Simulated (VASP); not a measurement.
# GaSb (Immm) in VASP: further runs

The runs below take GaSb through single point, with PBE.

All numbers are computed with VASP 6.6.1; they aren't measurements. Logs are shortened: lines on timing, memory, paths and dates and some standing lists are left out, and cuts for length are marked.

## (1) The cell of the first run

It takes space group Immm (No. 71, orthorhombic). Conventional cell: a = 3.112 Å, b = 5.350 Å, c = 5.787 Å, α = 90.00°, β = 90.00°, γ = 90.00°. Within 3.8 Å of Ga (site symmetry mmm) lie 6 Sb at 2.89 to 3.09 Å and 2 Ga at 3.11 Å. Sb (site symmetry mmm) has 6 Ga at 2.89 to 3.09 Å and 2 Sb at 3.11 Å within 3.8 Å.

## (2) Single point, PBE

Input file INCAR:

```
ALGO = Normal ; EDIFF = 1E-6
ENCUT = 500 ; GGA = PE
GGA_COMPAT = F ; ISIF = 2
ISMEAR = -1 ; LASPH = T
LCHARG = T ; LELF = T
LREAL = F ; LVHAR = T
LWAVE = F ; NBANDS = 16
NELM = 120 ; PREC = Accurate
SIGMA = 0.1
```

Input file KPOINTS:

```
k-points
0
Gamma
  6 6 6
```

Input file POSCAR:

```
GaSb
1.0
   -1.5559010000      2.6750030000      2.8933130000
    1.5559010000     -2.6750030000      2.8933130000
    1.5559010000      2.6750030000     -2.8933130000
Ga Sb
1 1
Direct
    0.0000000000      0.0000000000      0.0000000000
    0.5000000000      0.5000000000      0.0000000000
```

Potentials or basis: VASP PAW PBE potentials, release 64 (Ga_d, Sb).

Command:

```
$ cat potpaw_PBE.64/Ga_d/POTCAR potpaw_PBE.64/Sb/POTCAR > POTCAR
$ mpirun -np 1 vasp_std > vasp.out
```

OUTCAR:

```text
EDIFF = 1E-6
   ENCUT = 500
   GGA = PE
   ISIF = 2
   ISMEAR = -1
   LASPH = T
   LREAL = F
   NELM = 120
   PREC = Accurate

 ion  position               nearest neighbor table
   1  0.000  0.000  0.000-   2 2.89   2 2.89   2 3.09   2 3.09   2 3.09   2 3.09
   2  0.500  0.500  0.000-   1 2.89   1 2.89   1 3.09   1 3.09   1 3.09   1 3.09

  LATTYP: Found a body centered orthorhombic cell.
 ALAT       =     3.1118020000
 B/A-ratio  =     1.7192629865
 C/A-ratio  =     1.8595739703

  Lattice vectors:

 A1 = (  -1.5559010000,   2.6750030000,   2.8933130000)
 A2 = (   1.5559010000,  -2.6750030000,   2.8933130000)
 A3 = (   1.5559010000,   2.6750030000,  -2.8933130000)

Analysis of symmetry for initial positions (statically):
=====================================================================
 Subroutine PRICEL returns:
 Original cell was already a primitive cell.

 Routine SETGRP: Setting up the symmetry group for a
 body centered orthorhombic supercell.

 Subroutine GETGRP returns: Found  8 space group operations
 (whereof  8 operations were pure point group operations)
 out of a pool of  8 trial point group operations.

The static configuration has the point symmetry D_2h.

Analysis of symmetry for dynamics (positions and initial velocities):
=====================================================================
 Subroutine PRICEL returns:
 Original cell was already a primitive cell.

 Routine SETGRP: Setting up the symmetry group for a
 body centered orthorhombic supercell.

 Subroutine GETGRP returns: Found  8 space group operations
 (whereof  8 operations were pure point group operations)
 out of a pool of  8 trial point group operations.

The dynamic configuration has the point symmetry D_2h.

 Subroutine INISYM returns: Found  8 space group operations
 (whereof  8 operations are pure point group operations),
 and found     1 'primitive' translations

----------------------------------------------------------------------------------------

                                     Primitive cell

  volume of cell :      48.1683

[... 80 lines left out ...]
   ISTART =      0    job   : 0-new  1-cont  2-samecut
   ICHARG =      2    charge: 1-file 2-atom 10-const
   ISPIN  =      1    spin polarized calculation?
   LNONCOLLINEAR =      F non collinear calculations
   LSORBIT =      F    spin-orbit coupling
   LASPH  =      T    aspherical Exc in radial PAW
   ENCUT  =  500.0 eV  36.75 Ry    6.06 a.u.   7.72  7.72  7.72*2*pi/ulx,y,z
   NELM   =    120;   NELMIN=  2; NELMDL= -5     # of ELM steps
   EDIFF  = 0.1E-05   stopping-criterion for ELM
   LREAL  =      F    real-space projection
   EDIFFG = 0.1E-04   stopping-criterion for IOM
   NSW    =      0    number of steps for IOM
   IBRION =     -1    ionic relax: 0-MD 1-quasi-New 2-CG
   NFREE  =      0    steps in history (QN), initial steepest desc. (CG)
   ISIF   =      2    stress and relaxation
   ISYM   =      2    0-nonsym 1-usesym 2-fastsym
   POTIM  = 0.5000    time-step for ionic-motion
   TEBEG  =    0.0;   TEEND  =   0.0 temperature during run
   PSTRESS=    0.0 pullay stress
   NELECT =      18.0000    total number of electrons
   NUPDOWN=      -1.0000    fix difference up-down
   EMIN   =  10.00;   EMAX   =-10.00  energy-range for DOS
   EFERMI =   0.00;   METHOD = LEGACY
   ISMEAR =    -1;   SIGMA  =   0.10  broadening in eV -4-tet -1-fermi 0-gaus
   EFERMI_NEDOS =   21; number of points for ismear=-14 and -15
   IALGO  =     38    algorithm
   IMIX   =      4    mixing-type and parameters
     AMIX     =   0.40;   BMIX     =  1.00
     AMIX_MAG =   1.60;   BMIX_MAG =  1.00
  volume/ion in A,a.u.               =      24.08       162.53
  Fermi-wavevector in a.u.,A,eV,Ry     =   1.179176  2.228319 18.918287  1.390455
  Thomas-Fermi vector in A             =   2.315491
   LORBIT       =      0    0 simple, 1 ext, 2 COOP (PROOUT), +10 PAW based schemes
   GGA     = PE    functional components
   LHFCALC =     F    Hartree Fock is set to
   AEXX    =    0.0000 exact exchange contribution
   IVDW    =     0    specifies the selected vdW correction
   LEPSILON=     F    determine dielectric tensor
   LRPA    =     F    only Hartree local field effects (RPA)
 non-spin polarized calculation
  energy-cutoff  :      500.00
  volume of cell :       48.17
 maximum number of plane-waves:      1242
   NGX = 15   NGY = 15   NGZ = 15

 number of electron      17.9999989 magnetization

 Free energy of the ion-electron system (eV)
  ---------------------------------------------------
  ext. energy  EPLUGINS =         0.00000000
  ---------------------------------------------------
  free energy    TOTEN  =        -7.00609197 eV

  energy without entropy =       -6.98275771  energy(sigma->0) =       -6.99442484

 E-fermi :   6.7779     XC(G=0): -10.2488

 val. band max:        6.7628094462   @ k =  -0.3333   0.5000   0.3333
 cond. band min:       6.7918391854   @ k =   0.5000   0.3333  -0.0000
 fundamental gap:      0.0290297392
 Fermi energy:         6.7778506041

 k-point     1 :       0.0000    0.0000    0.0000
  band No.  band energies     occupation
      1      -8.3213      2.00000
      2      -8.2276      2.00000
      3      -8.2256      2.00000
      4      -8.2104      2.00000
      5      -8.1754      2.00000
      6      -5.3945      2.00000
[... 433 lines left out ...]
      3      -8.2340      2.00000
      4      -8.2030      2.00000
      5      -8.1618      2.00000
      6      -1.2860      2.00000
[... 8 lines left out ...]
     15      14.0063      0.00000
     16      16.3923      0.00000

 [... further k-points ...]

------------------------ aborting loop because EDIFF is reached ----------------------------------------

  FORCE on cell =-STRESS in cart. coord.  units (eV):
  Direction    XX          YY          ZZ          XY          YZ          ZX
  --------------------------------------------------------------------------------------
  -------------------------------------------------------------------------------------
  Total       -0.5215943      0.0522814      0.5916163      0.0000000      0.0000000      0.0000000
  in kB      -17.3492931      1.7389852     19.6783662      0.0000000      0.0000000      0.0000000
  external PRESSURE =       1.3560194 kB  Pullay stress =       0.0000000 kB

 VOLUME and BASIS-vectors are now :
 -----------------------------------------------------------------------------
  energy-cutoff  :      500.00
  volume of cell :       48.17
      direct lattice vectors                 reciprocal lattice vectors
    -1.555901000  2.675003000  2.893313000     0.000000000  0.186915678  0.172812274
     1.555901000 -2.675003000  2.893313000     0.321357207  0.000000000  0.172812274
     1.555901000  2.675003000 -2.893313000     0.321357207  0.186915678  0.000000000

 POSITION                                       TOTAL-FORCE (eV/Angst)
 -----------------------------------------------------------------------------------
      0.00000      0.00000      0.00000        -0.000000      0.000000      0.000000
      0.00000      0.00000      2.89331         0.000000     -0.000000     -0.000000
 -----------------------------------------------------------------------------------
    total drift:                               -0.000000      0.000000     -0.000000

  FREE ENERGIE OF THE ION-ELECTRON SYSTEM (eV)
  ---------------------------------------------------
  free  energy   TOTEN  =        -7.0060919724 eV

  energy  without entropy=       -6.9827577082  energy(sigma->0) =       -6.99442484
```

OSZICAR:

```text
N       E                     dE             d eps       ncg     rms          rms(c)
DAV:   1     0.784146056704E+02    0.78415E+02   -0.85245E+03  1496   0.143E+03
DAV:   2    -0.109930589403E+01   -0.79514E+02   -0.76858E+02  1720   0.300E+02
DAV:   3    -0.692245986452E+01   -0.58232E+01   -0.58037E+01  1824   0.613E+01
DAV:   4    -0.702145677417E+01   -0.98997E-01   -0.98984E-01  1792   0.883E+00
DAV:   5    -0.702347920238E+01   -0.20224E-02   -0.20224E-02  1904   0.116E+00    0.233E+00
DAV:   6    -0.700869511203E+01    0.14784E-01   -0.31517E-02  1960   0.280E+00    0.132E+00
DAV:   7    -0.700605739877E+01    0.26377E-02   -0.11914E-02  2104   0.119E+00    0.197E-01
DAV:   8    -0.700607667345E+01   -0.19275E-04   -0.14707E-03  1920   0.490E-01    0.478E-02
DAV:   9    -0.700608791634E+01   -0.11243E-04   -0.77773E-05  1800   0.689E-02    0.151E-02
DAV:  10    -0.700609256078E+01   -0.46444E-05   -0.67891E-06  1920   0.202E-02    0.323E-03
DAV:  11    -0.700609197241E+01    0.58837E-06   -0.57359E-07  1344   0.781E-03
   1 F= -.70060920E+01 E0= -.69944248E+01  d E =-.233343E-01
```

stdout:

```text
POSCAR found type information on POSCAR GaSb
 POSCAR found :  2 types and       2 ions
 scaLAPACK will be used
 LDA part: xc-table for (Slater+PW92), standard interpolation
 POSCAR, INCAR and KPOINTS ok, starting setup
 FFT: planning ... GRIDC
 FFT: planning ... GRID_SOFT
 FFT: planning ... GRID
 WAVECAR not read
 entering main loop
```

Run time: 29 s. Hardware: 1 thread of Intel Xeon Platinum 8259CL at 2.50GHz (Skylake/Cascade Lake), shared host; peak memory 0.19 GiB.

What came out:

```yaml
Free_energy: -7.0061 eV
Pressure: 0.1 GPa
Band_gap_on_the_k_mesh: zero (bands 9 and 10 overlap by 4.40 eV)
```

Stress tensor (GPa, compression positive):
```
-1.73  0.00  0.00
 0.00  0.17  0.00
 0.00  0.00  1.97
```

Levels at points of the mesh, in eV from the Fermi level:
| k point | band 7 | band 8 | band 9 | band 10 | band 11 | band 12 |
| --- | --- | --- | --- | --- | --- | --- |
| (0.00, 0.00, 0.00) | -3.42 | -2.37 | -1.93 | 3.16 | 5.11 | 5.93 |
| (0.50, 0.00, 0.00) | -8.23 | -0.44 | 1.27 | 1.83 | 2.36 | 4.57 |
| (0.00, 0.50, 0.00) | -6.23 | -2.25 | -0.66 | -0.49 | 0.88 | 2.65 |
| (0.50, 0.50, 0.00) | -5.27 | -3.20 | -2.28 | -1.92 | 3.09 | 3.64 |
| (0.50, 0.50, 0.50) | -6.12 | -5.30 | -5.01 | 3.06 | 6.86 | 9.38 |

Caveat: the k points lie up to 0.38 Å⁻¹ apart, too coarse for converged energies and pressures of a metal; spin-orbit coupling is left out, which moves the levels of the heavy elements.

## (3) Single point, PBE

Input file INCAR:

```
SYSTEM = GaSb
PREC     = Accurate       ! precision mode
ENCUT    = 500            ! plane-wave cutoff, eV
EDIFF    = 1E-6           ! SCF threshold, eV
ISMEAR   = -1             ! smearing method
SIGMA    = 0.1            ! smearing width, eV
LREAL    = .False.        ! projectors in reciprocal space
LASPH    = .True.         ! aspherical terms in the spheres
NELM     = 120            ! most SCF steps
ALGO     = Normal         ! electronic algorithm
ISIF     = 2              ! what is computed and relaxed
LWAVE    = .False.        ! write WAVECAR
LCHARG   = .False.        ! write CHGCAR
GGA      = PE             ! functional
NBANDS   = 16             ! bands
GGA_COMPAT= .False.
```

Input file KPOINTS:

```
Automatic mesh
0
Gamma
  6 6 6
  0 0 0
```

POSCAR is that of step 2.

Potentials or basis: VASP PAW PBE potentials, release 64 (Ga_d, Sb).

Command:

```
$ cat potpaw_PBE.64/Ga_d/POTCAR potpaw_PBE.64/Sb/POTCAR > POTCAR
$ mpirun -np 1 vasp_std > vasp.out
```

Wall time 28 s (1 thread of Intel Xeon Platinum 8259CL at 2.50GHz (Skylake/Cascade Lake), shared host); peak memory 0.19 GiB.

Results (log left out):

| Quantity | Value |
| --- | --- |
| Free energy | -7.0061 eV |
| Pressure | 0.1 GPa |
| Band gap on the k mesh | zero (bands 9 and 10 overlap by 4.40 eV) |

Stress tensor (GPa, compression positive):
```
-1.73  0.00  0.00
 0.00  0.17  0.00
 0.00  0.00  1.97
```

Levels at points of the mesh, in eV from the Fermi level:
```tsv
k point	band 7	band 8	band 9	band 10	band 11	band 12
(0.00, 0.00, 0.00)	-3.42	-2.37	-1.93	3.16	5.11	5.93
(0.50, 0.00, 0.00)	-8.23	-0.44	1.27	1.83	2.36	4.57
(0.00, 0.50, 0.00)	-6.23	-2.25	-0.66	-0.49	0.88	2.65
(0.50, 0.50, 0.00)	-5.27	-3.20	-2.28	-1.92	3.09	3.64
(0.50, 0.50, 0.50)	-6.12	-5.30	-5.01	3.06	6.86	9.38
```

Caveat: the k points lie up to 0.38 Å⁻¹ apart, too coarse for converged energies and pressures of a metal; spin-orbit coupling is left out, which moves the levels of the heavy elements.

The gap in the log of VASP goes by the Fermi energy; the results here count the filled bands.